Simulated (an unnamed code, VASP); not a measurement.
## Ba3TaH9: VASP beside the unnamed code

Contents of INCAR:

```
SYSTEM = Ba3TaH9
PREC = Accurate
ENCUT = 600
EDIFF = 1E-6
ISMEAR = 0
SIGMA = 0.1
LREAL = .False.
LASPH = .True.
NELM = 60
ALGO = Normal
ISIF = 3
LWAVE = .False.
LCHARG = .False.
GGA = PE
IBRION = 2
NSW = 90
EDIFFG = -0.04
```

File KPOINTS:

```
Automatic mesh
0
Gamma
  3 3 2
  0 0 0
```

Contents of POSCAR:

```
Ba3TaH9
1.0
    6.4439100000      0.0000000000      0.0000000000
   -3.2219550000      5.5805897600      0.0000000000
    0.0000000000      0.0000000000      8.1193266000
Ba Ta H
3 1 9
Direct
    0.6666666700      0.3333333300      0.6666666700
    0.0000000000      0.0000000000      0.0000000000
    0.3333333300      0.6666666700      0.3333333300
    0.0000000000      0.0000000000      0.5000000000
    0.1666666700      0.3333333300      0.6666666700
    0.6666666700      0.8333333300      0.6666666700
    0.1666666700      0.8333333300      0.6666666700
    0.5000000000      0.0000000000      0.0000000000
    0.0000000000      0.5000000000      0.0000000000
    0.5000000000      0.5000000000      0.0000000000
    0.8333333300      0.6666666700      0.3333333300
    0.3333333300      0.1666666700      0.3333333300
    0.8333333300      0.1666666700      0.3333333300
```

Input for the unnamed code:

```yaml
crystal:
  lattice:
    - [6.44391, 0.0, 0.0]
    - [-3.221955, 5.58058976, 0.0]
    - [0.0, 0.0, 8.1193266]
  atoms:
    - { symbol: Ba, position: [0.66666667, 0.33333333, 0.66666667] }
    - { symbol: Ba, position: [0.0, 0.0, 0.0] }
    - { symbol: Ba, position: [0.33333333, 0.66666667, 0.33333333] }
    - { symbol: Ta, position: [0.0, 0.0, 0.5] }
    - { symbol: H, position: [0.16666667, 0.33333333, 0.66666667] }
    - { symbol: H, position: [0.66666667, 0.83333333, 0.66666667] }
    - { symbol: H, position: [0.16666667, 0.83333333, 0.66666667] }
    - { symbol: H, position: [0.5, 0.0, 0.0] }
    - { symbol: H, position: [0.0, 0.5, 0.0] }
    - { symbol: H, position: [0.5, 0.5, 0.0] }
    - { symbol: H, position: [0.83333333, 0.66666667, 0.33333333] }
    - { symbol: H, position: [0.33333333, 0.16666667, 0.33333333] }
    - { symbol: H, position: [0.83333333, 0.16666667, 0.33333333] }
basis:
  ecutwfc: 420
kpoints:
  mp_grid: { grid: [3, 3, 2] }
hamiltonian:
  xc: pbe
scf:
  occupations: { method: gaussian, width: 0.1 }
  lower_state_search: "off"
output:
  forces: true
  stress: true
  eigenvalues: true
relax:
  adjacent_minimum: "off"
  f_tol: 0.04
  max_steps: 70
  cell: { stress_tol: 0.4 }
```

Alike in both runs: task relaxation of cell and atoms; functional PBE; k mesh 3 × 3 × 2; occupations gaussian, width 0.1 eV; no spin polarisation.

|  | VASP | unnamed code |
| --- | --- | --- |
| version | VASP 6.6.1 | unnamed code |
| potentials or method | VASP PAW PBE potentials, release 64 (Ba_sv, Ta_pv, H), cutoff 600 eV | scalar-relativistic, plane waves, PAW |
| valence electrons in the cell | 50 | 52 |

The unnamed code gave:

| Quantity | Value |
| --- | --- |
| gap on the k mesh at the Fermi level, each at its own relaxed structure (eV) | none |
| relaxed volume (Å³/atom) | 15.98 |
| relaxed length of the cell vector where the two differ most in proportion (Å) | 5.793 |

**Question.** What did VASP give for the same quantities?

**Answer.** gap on the k mesh at the Fermi level, each at its own relaxed structure (eV): none; relaxed volume (Å³/atom): 16.23; relaxed length of the cell vector where the two differ most in proportion (Å): 5.830.

A gap of «none» marks a metal or a gap that the smearing closes. VASP's potentials hold 50 valence electrons a cell and the unnamed code's 52, so a difference there can come from the potentials and not from the codes.

The k mesh is coarse, so the values compare programs but aren't converged. Spin-orbit coupling is off throughout. Noted on VASP's run: the volume moved by over 15 %.

Run times:

|  | VASP | unnamed code |
| --- | --- | --- |
| wall time | not given | 76 s |
| run on | 1 core | 1 thread |
| processor | Intel Xeon 6975P-C (Granite Rapids) | Arm Neoverse N1 |
| launch command | `mpirun -np 1 vasp_std > vasp.out` | `dft run input.yaml --threads 1 --pin off --max-ram 2560MiB --backend cpu --events-out ev --progress --plain --runs-dir out` |

Each time is that of a single run on a shared host, so it is rough. The unnamed code's time covers its whole relaxation, of 7 steps. The unnamed code was a development build.
